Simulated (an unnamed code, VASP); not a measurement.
Al24N25 in VASP and in the unnamed code

```xyz
49
Lattice="6.2604 0.0000 -5.0180 -3.1302 -5.4217 -5.0180 -3.1302 5.4217 -5.0180" Properties=species:S:1:pos:R:3 pbc="T T T"
Al   -0.0170   -1.8180   -2.5465
Al   -1.5757    0.8862   -7.5348
Al   -1.5660    0.9237   -2.5465
Al    3.1378   -1.7247   -7.4971
Al   -0.0753    3.5798   -7.4971
Al    1.5554    0.9215   -7.5348
Al    1.5830    0.8943   -2.5465
Al   -4.6899    0.9022   -7.5038
Al   -3.0625   -1.8551   -7.4971
Al    1.5636   -4.5126   -7.5038
Al    3.1263    3.6104   -7.5038
Al    0.0203   -1.8077   -7.5348
Al    4.7132   -0.8866   -5.0155
Al   -3.1339    1.7846   -5.0295
Al    3.1124    1.8217   -5.0295
Al    1.5681   -0.8917   -5.0246
Al   -1.5888    4.5250   -5.0155
Al   -0.0119    1.8039   -5.0246
Al   -3.1244   -3.6384   -5.0155
Al    0.0065    1.8181  -10.0391
Al    1.5712   -0.9147  -10.0391
Al    0.0214   -3.6063   -5.0295
Al   -1.5778   -0.9034  -10.0391
Al   -1.5563   -0.9122   -5.0246
N    -3.1370    3.5412   -5.6819
N    -1.5682    0.8884   -5.6209
N     4.6353    0.9461   -5.6819
N     3.1396   -1.7840   -5.5938
N    -0.0248    3.6110   -5.5938
N     1.5535    0.9139   -5.6209
N    -1.4983   -4.4873   -5.6819
N     1.5615    0.8913  -10.6185
N    -3.1148   -1.8270   -5.5938
N    -1.5526    0.9066  -10.6185
N    -0.0089   -1.7979  -10.6185
N     0.0148   -1.8023   -5.6209
N    -1.5609   -0.8822   -3.1202
N    -3.1386    1.7906   -8.1413
N     3.1200    1.8228   -8.1413
N     1.5684   -0.8820   -8.1227
N     1.5444   -0.9107   -3.1202
N    -0.0204    1.7992   -8.1227
N     0.0165    1.7929   -3.1202
N     3.1350   -3.5197   -8.0289
N    -4.6156   -0.9551   -8.0289
N     0.0186   -3.6134   -8.1413
N     1.4806    4.4748   -8.0289
N    -1.5480   -0.9173   -8.1227
N     0.0000    0.0000  -14.1864
```

Alike in both runs: functional PBE; k mesh 3 × 3 × 3; occupations gaussian, width 0.01 eV; collinear spin.

The unnamed code relaxed the structure, and its values are those at the end. VASP's run is a single point on that final structure, the one shown.

```csv
,VASP,unnamed code
version,VASP 6.6.1,unnamed code
potentials or method,"VASP PAW PBE potentials, release 64 (Al, N)","scalar-relativistic, plane waves, PAW"
plane-wave cutoff (eV),520,420
valence electrons in the cell,197,197
```

|  | VASP | unnamed code | unnamed code less VASP |
| --- | --- | --- | --- |
| gap on the k mesh at the Fermi level (eV) | 1.16 | 1.16 | -0.002 |
| rms of the force components (eV/Å) | 0.004 | 0.003 | -0.0006 |
| net moment per atom (μB) | 0.06 | 0.06 | 0.000 |
| size of the moment on the site where the two differ most (μB) | 1.21 | 1.33 | +0.117 |

Site moments also hang on the region over which each program counts them.

How long it took:

|  | VASP | unnamed code |
| --- | --- | --- |
| wall time | not given | 93 s |
| run on | 1 MPI rank | 4 threads |
| processor | AMD EPYC 7R13 (Zen 3) | Intel Xeon Gold 6455B (Sapphire Rapids) |
| GPUs | 1 NVIDIA H100 GPU | none |
| launch command | `mpirun -np 1 vasp_std > vasp.out` | `dft run input.yaml --threads 4 --pin off --max-ram 8192MiB --backend cpu --events-out ev --progress --plain --runs-dir out` |

Each run was timed once on a host shared with other jobs, which can slow it. The unnamed code's time covers its whole relaxation, of 5 steps. The unnamed code was a development build.
